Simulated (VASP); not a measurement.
# Tm3BF (P1) in VASP: single point with PBE

Aim: the single point of Tm3BF with PBE.

Everything below comes from runs of VASP 6.6.1. Logs are shortened: lines on timing, memory, paths and dates and some standing lists are left out, and cuts for length are marked.

## Step 1: The cell of the first run

The typed cell holds 10 atoms: a = 4.981 Å, b = 4.986 Å, c = 9.978 Å, α = 89.93°, β = 89.94°, γ = 88.98°.

## Step 2: Single point, PBE

The input, INCAR:

```
SYSTEM = Tm3BF
PREC = Accurate
ENCUT = 600
EDIFF = 1E-6
ISMEAR = 0
SIGMA = 0.1
LREAL = .FALSE.
LASPH = .TRUE.
NELM = 200
ALGO = Normal
ISIF = 2
LWAVE = .FALSE.
LCHARG = .FALSE.
GGA = PE
NBANDS = 48
GGA_COMPAT = .FALSE.
LMAXMIX = 6
```

The input, KPOINTS:

```
regular mesh
0
G
  4 4 2
  0 0 0
```

The input, POSCAR:

```
Tm3BF
1.0
    4.9814937294      0.0000000000      0.0000000000
    0.0887830556      4.9851407118      0.0000000000
    0.0104239711      0.0124923569      9.9777853706
Tm B F
6 2 2
Direct
    0.5175933977      0.9920588979      0.2680749969
    0.4904615816      0.0066623488      0.7759952419
    0.9903575870      0.5221162455      0.2725205149
    0.0100833306      0.4790021192      0.7725276620
    0.4775271481      0.4771181810      0.0132562901
    0.5293610494      0.5281080472      0.5140321153
    0.4871659738      0.4888954820      0.2610750037
    0.5159086696      0.5104427731      0.7632799409
    0.8289121303      0.8158320403      0.4270073045
    0.1526291320      0.1797638649      0.9322309300
```

Potentials or basis: VASP PAW PBE potentials, release 64 (Tm_3, B, F), 4f in core.

Launch:

```sh
> cat potpaw_PBE.64/Tm_3/POTCAR potpaw_PBE.64/B/POTCAR potpaw_PBE.64/F/POTCAR > POTCAR
> mpirun -np 1 vasp_std > vasp.out
```

OUTCAR:

```text
SYSTEM = Tm3BF
   PREC = Accurate
   ENCUT = 600
   EDIFF = 1E-6
   ISMEAR = 0
   LREAL = .FALSE.
   LASPH = .TRUE.
   NELM = 200
   ISIF = 2
   GGA = PE

 ion  position               nearest neighbor table
   1  0.518  0.992  0.268-   9 2.38   7 2.48   7 2.52   3 3.29   6 3.37   5 3.51   3 3.55   3 3.57
                             5 3.62   6 3.63   3 3.69
   2  0.490  0.007  0.776-  10 2.44   8 2.48   8 2.52   4 3.33   5 3.33   4 3.53   6 3.54   5 3.55
                             4 3.59   4 3.66   6 3.69
   3  0.990  0.522  0.273-   9 2.26   7 2.48   7 2.52   1 3.29   6 3.33   5 3.55   1 3.55   1 3.57
                             6 3.61   5 3.65   1 3.69
   4  0.010  0.479  0.773-  10 2.29   8 2.47   8 2.53   2 3.33   5 3.35   6 3.53   2 3.53   5 3.58
                             2 3.59   2 3.66   6 3.66
   5  0.478  0.477  0.013-  10 2.36   7 2.47   8 2.51   2 3.33   4 3.35   1 3.51   2 3.55   3 3.55
                             4 3.58   1 3.62   3 3.65
   6  0.529  0.528  0.514-   9 2.26   8 2.49   7 2.54   3 3.33   1 3.37   4 3.53   2 3.54   3 3.61
                             1 3.63   4 3.66   2 3.69
   7  0.487  0.489  0.261-   5 2.47   3 2.48   1 2.48   1 2.52   3 2.52   6 2.54
   8  0.516  0.510  0.763-   4 2.47   2 2.48   6 2.49   5 2.51   2 2.52   4 2.53
   9  0.829  0.816  0.427-   6 2.26   3 2.26   1 2.38
  10  0.153  0.180  0.932-   4 2.29   5 2.36   2 2.44

  LATTYP: Found a triclinic cell.
 ALAT       =     4.9859312417
 B/A-ratio  =     0.9991099933
 C/A-ratio  =     2.0011905805
 COS(alpha) =     0.0010447165
 COS(beta)  =     0.0012704198
 COS(gamma) =     0.0178067148

  Lattice vectors:

 A1 = (  -0.0887830556,  -4.9851407118,   0.0000000000)
 A2 = (  -4.9814937294,   0.0000000000,   0.0000000000)
 A3 = (  -0.0104239711,  -0.0124923569,  -9.9777853706)

Analysis of symmetry for initial positions (statically):
=====================================================================
 Subroutine PRICEL returns:
 Original cell was already a primitive cell.

 Routine SETGRP: Setting up the symmetry group for a
 triclinic supercell.

 Subroutine GETGRP returns: Found  1 space group operations
 (whereof  1 operations were pure point group operations)
 out of a pool of  2 trial point group operations.

The static configuration has the point symmetry C_1 .

Analysis of symmetry for dynamics (positions and initial velocities):
=====================================================================
 Subroutine PRICEL returns:
 Original cell was already a primitive cell.

 Routine SETGRP: Setting up the symmetry group for a
 triclinic supercell.

 Subroutine GETGRP returns: Found  1 space group operations
 (whereof  1 operations were pure point group operations)
 out of a pool of  2 trial point group operations.

The dynamic configuration has the point symmetry C_1 .

 Subroutine INISYM returns: Found  1 space group operations
 (whereof  1 operations are pure point group operations),
 and found     1 'primitive' translations

----------------------------------------------------------------------------------------

                                     Primitive cell

  volume of cell :     247.7828

  direct lattice vectors                    reciprocal lattice vectors
     4.981493729  0.000000000  0.000000000     0.200743001 -0.003575140 -0.000205244
     0.088783056  4.985140712  0.000000000     0.000000000  0.200596143 -0.000251150
     0.010423971  0.012492357  9.977785371     0.000000000  0.000000000  0.100222641

  length of vectors
     4.981493729  4.985931242  9.977798636     0.200774939  0.200596300  0.100222641

  position of ions in fractional coordinates (direct lattice)
     0.517593398  0.992058898  0.268074997
     0.490461582  0.006662349  0.775995242
     0.990357587  0.522116246  0.272520515
     0.010083331  0.479002119  0.772527662
     0.477527148  0.477118181  0.013256290
     0.529361049  0.528108047  0.514032115
     0.487165974  0.488895482  0.261075004
     0.515908670  0.510442773  0.763279941
     0.828912130  0.815832040  0.427007305
     0.152629132  0.179763865  0.932230930

  ion indices of the primitive-cell ions
   primitive index   ion index
                 1           1
                 2           2
                 3           3
                 4           4
                 5           5
                 6           6
                 7           7
                 8           8
                 9           9
                10          10

----------------------------------------------------------------------------------------

 KPOINTS: regular mesh

Automatic generation of k-mesh.
 Grid dimensions read from file:
 generate k-points for:    4    4    2

 Generating k-lattice:

  Cartesian coordinates                     Fractional coordinates (reciprocal lattice)
     0.050185750 -0.000893785 -0.000051311     0.250000000  0.000000000  0.000000000
     0.000000000  0.050149036 -0.000062787     0.000000000  0.250000000 -0.000000000
     0.000000000  0.000000000  0.050111320     0.000000000  0.000000000  0.500000000

  Length of vectors
     0.050193735  0.050149075  0.050111320

  Shift w.r.t. Gamma in fractional coordinates (k-lattice)
     0.000000000  0.000000000  0.000000000

 Subroutine IBZKPT returns following result:
 ===========================================

 Found     20 irreducible k-points:

 Following reciprocal coordinates:
            Coordinates               Weight
  0.000000  0.000000  0.000000      1.000000
  0.250000  0.000000 -0.000000      2.000000
  0.500000  0.000000 -0.000000      1.000000
  0.000000  0.250000 -0.000000      2.000000
  0.250000  0.250000  0.000000      2.000000
  0.500000  0.250000 -0.000000      2.000000
[... 12 lines left out ...]
  0.250000  0.500000  0.500000      2.000000
  0.500000  0.500000  0.500000      1.000000
   k-points           NKPTS =     20   k-points in BZ     NKDIM =     20   number of bands    NBANDS=     48
   number of dos      NEDOS =    301   number of ions     NIONS =     10
   total plane-waves  NPLWV = 128000
   dimension x,y,z NGX =    40 NGY =   40 NGZ =   80
   dimension x,y,z NGXF=    80 NGYF=   80 NGZF=  160
   ions per type =               6   2   2
   NGX,Y,Z   is equivalent  to a cutoff of  13.35, 13.34, 13.33 a.u.
   NGXF,Y,Z  is equivalent  to a cutoff of  26.70, 26.67, 26.66 a.u.
 SYSTEM =  Tm3BF
   PREC   = accura    normal or accurate (medium, high low for compatibility)
   ISTART =      0    job   : 0-new  1-cont  2-samecut
   ICHARG =      2    charge: 1-file 2-atom 10-const
   ISPIN  =      1    spin polarized calculation?
   LNONCOLLINEAR =      F non collinear calculations
   LSORBIT =      F    spin-orbit coupling
   LASPH  =      T    aspherical Exc in radial PAW
   ENCUT  =  600.0 eV  44.10 Ry    6.64 a.u.   9.95  9.96 19.93*2*pi/ulx,y,z
   NELM   =    200;   NELMIN=  2; NELMDL= -5     # of ELM steps
   EDIFF  = 0.1E-05   stopping-criterion for ELM
   LREAL  =      F    real-space projection
   EDIFFG = 0.1E-04   stopping-criterion for IOM
   NSW    =      0    number of steps for IOM
   IBRION =     -1    ionic relax: 0-MD 1-quasi-New 2-CG
   NFREE  =      0    steps in history (QN), initial steepest desc. (CG)
   ISIF   =      2    stress and relaxation
   ISYM   =      2    0-nonsym 1-usesym 2-fastsym
   POTIM  = 0.5000    time-step for ionic-motion
   TEBEG  =    0.0;   TEEND  =   0.0 temperature during run
   PSTRESS=    0.0 pullay stress
   NELECT =      74.0000    total number of electrons
   NUPDOWN=      -1.0000    fix difference up-down
   EMIN   =  10.00;   EMAX   =-10.00  energy-range for DOS
   EFERMI =   0.00;   METHOD = LEGACY
   ISMEAR =     0;   SIGMA  =   0.10  broadening in eV -4-tet -1-fermi 0-gaus
   EFERMI_NEDOS =   21; number of points for ismear=-14 and -15
   IALGO  =     38    algorithm
   IMIX   =      4    mixing-type and parameters
     AMIX     =   0.40;   BMIX     =  1.00
     AMIX_MAG =   1.60;   BMIX_MAG =  1.00
  volume/ion in A,a.u.               =      24.78       167.21
  Fermi-wavevector in a.u.,A,eV,Ry     =   1.094280  2.067889 16.292270  1.197448
  Thomas-Fermi vector in A             =   2.230581
   LORBIT       =      0    0 simple, 1 ext, 2 COOP (PROOUT), +10 PAW based schemes
   GGA     = PE    functional components
   LHFCALC =     F    Hartree Fock is set to
   AEXX    =    0.0000 exact exchange contribution
   IVDW    =     0    specifies the selected vdW correction
   LEPSILON=     F    determine dielectric tensor
   LRPA    =     F    only Hartree local field effects (RPA)
 non-spin polarized calculation
 Gauss-broadening in eV      SIGMA  =   0.10
  energy-cutoff  :      600.00
  volume of cell :      247.78
 maximum number of plane-waves:      8290
   NGX = 19   NGY = 19   NGZ = 39

 number of electron      74.0000000 magnetization

 Free energy of the ion-electron system (eV)
  ---------------------------------------------------
  ext. energy  EPLUGINS =         0.00000000
  ---------------------------------------------------
  free energy    TOTEN  =       -50.51460028 eV

  energy without entropy =      -50.46069480  energy(sigma->0) =      -50.48764754

 E-fermi :   2.4622     XC(G=0):  -9.1729

 val. band max:        2.4419134683   @ k =   0.5000   0.2500   0.5000
 cond. band min:       2.4683822492   @ k =  -0.2500   0.2500   0.0000
 fundamental gap:      0.0264687809
 Fermi energy:         2.4621596939

 k-point     1 :       0.0000    0.0000    0.0000
  band No.  band energies     occupation
      1     -24.5332      2.00000
      2     -24.2016      2.00000
      3     -23.5272      2.00000
      4     -23.4872      2.00000
      5     -23.4743      2.00000
      6     -23.4603      2.00000
[... 40 lines left out ...]
     47       4.5782      0.00000
     48       5.4073      0.00000

 k-point     2 :       0.2500    0.0000   -0.0000
  band No.  band energies     occupation
      1     -24.5310      2.00000
      2     -24.1985      2.00000
      3     -23.5347      2.00000
      4     -23.4975      2.00000
      5     -23.4754      2.00000
      6     -23.4577      2.00000
[... 40 lines left out ...]
     47       4.4771      0.00000
     48       4.9196      0.00000

 k-point     3 :       0.5000    0.0000   -0.0000
  band No.  band energies     occupation
      1     -24.5289      2.00000
      2     -24.1956      2.00000
      3     -23.5422      2.00000
      4     -23.4968      2.00000
      5     -23.4705      2.00000
      6     -23.4560      2.00000
[... 40 lines left out ...]
     47       4.2383      0.00000
     48       4.5014      0.00000

 k-point     4 :       0.0000    0.2500   -0.0000
  band No.  band energies     occupation
      1     -24.5299      2.00000
      2     -24.1954      2.00000
      3     -23.5367      2.00000
      4     -23.4943      2.00000
      5     -23.4708      2.00000
      6     -23.4638      2.00000
[... 754 lines left out ...]
     47       4.3332      0.00000
     48       4.3709      0.00000

 k-point    19 :       0.2500    0.5000    0.5000
  band No.  band energies     occupation
      1     -24.5377      2.00000
      2     -24.2068      2.00000
      3     -23.5557      2.00000
      4     -23.5368      2.00000
      5     -23.5208      2.00000
      6     -23.5134      2.00000
[... 40 lines left out ...]
     47       4.4712      0.00000
     48       4.5241      0.00000

 k-point    20 :       0.5000    0.5000    0.5000
  band No.  band energies     occupation
      1     -24.5486      2.00000
      2     -24.2238      2.00000
      3     -23.5698      2.00000
      4     -23.5598      2.00000
      5     -23.5462      2.00000
      6     -23.5250      2.00000
[... 40 lines left out ...]
     47       4.3724      0.00000
     48       4.4284      0.00000

------------------------ aborting loop because EDIFF is reached ----------------------------------------

  FORCE on cell =-STRESS in cart. coord.  units (eV):
  Direction    XX          YY          ZZ          XY          YZ          ZX
  --------------------------------------------------------------------------------------
  -------------------------------------------------------------------------------------
  Total        2.8263419      2.2420326      2.6824828      0.3975658      0.0804239      0.0339945
  in kB       18.2752829     14.4971066     17.3450821      2.5706822      0.5200252      0.2198105
  external PRESSURE =      16.7058239 kB  Pullay stress =       0.0000000 kB

 VOLUME and BASIS-vectors are now :
 -----------------------------------------------------------------------------
  energy-cutoff  :      600.00
  volume of cell :      247.78
      direct lattice vectors                 reciprocal lattice vectors
     4.981493729  0.000000000  0.000000000     0.200743001 -0.003575140 -0.000205244
     0.088783056  4.985140712  0.000000000     0.000000000  0.200596143 -0.000251150
     0.010423971  0.012492357  9.977785371     0.000000000  0.000000000  0.100222641

 POSITION                                       TOTAL-FORCE (eV/Angst)
 -----------------------------------------------------------------------------------
      2.66926      4.94890      2.67479         0.073858      0.275477      0.025972
      2.45191      0.04291      7.74271        -0.263638     -0.252986      0.118050
      4.98266      2.60623      2.71915         0.353171     -0.066732     -0.013063
      0.10081      2.39754      7.70812        -0.051863     -0.148206      0.067182
      2.42130      2.37867      0.13227        -0.217982     -0.161264      0.290537
      2.68925      2.63911      5.12890        -0.017483     -0.022314      0.224439
      2.47294      2.44047      2.60495        -0.444354     -0.457188     -0.097469
      2.62327      2.55416      7.61584         0.326979      0.403119     -0.200707
      4.20610      4.07237      4.26059        -0.166253     -0.016065     -0.075426
      0.78600      0.90779      9.30160         0.407565      0.446159     -0.339514
 -----------------------------------------------------------------------------------
    total drift:                                0.000160      0.000151     -0.000423

  FREE ENERGIE OF THE ION-ELECTRON SYSTEM (eV)
  ---------------------------------------------------
  free  energy   TOTEN  =       -50.5146002796 eV

  energy  without entropy=      -50.4606947966  energy(sigma->0) =      -50.48764754
```

It took 8.3 min on 1 thread of AMD EPYC 7R43 (Zen 3), shared host; peak memory 0.46 GiB.

Results:

```
Free energy            : -50.5146 eV
Pressure               : 1.7 GPa
Largest force          : 0.693 eV/Å
Band gap on the k mesh : zero (bands 37 and 38 overlap by 0.79 eV)
```

Forces on the atoms (eV/Å):
```
Tm   0.074  0.275  0.026
Tm  -0.264 -0.253  0.118
Tm   0.353 -0.067 -0.013
Tm  -0.052 -0.148  0.067
Tm  -0.218 -0.161  0.291
Tm  -0.017 -0.022  0.224
B   -0.444 -0.457 -0.097
B    0.327  0.403 -0.201
F   -0.166 -0.016 -0.075
F    0.408  0.446 -0.340
```

Caveat: spin-orbit coupling is left out, which moves the levels of the heavy elements; the 4f electrons are frozen in the core, so they carry no moment and show no levels; the run has no spin polarisation.

The gap in the log of VASP goes by the Fermi energy; the results here count the filled bands.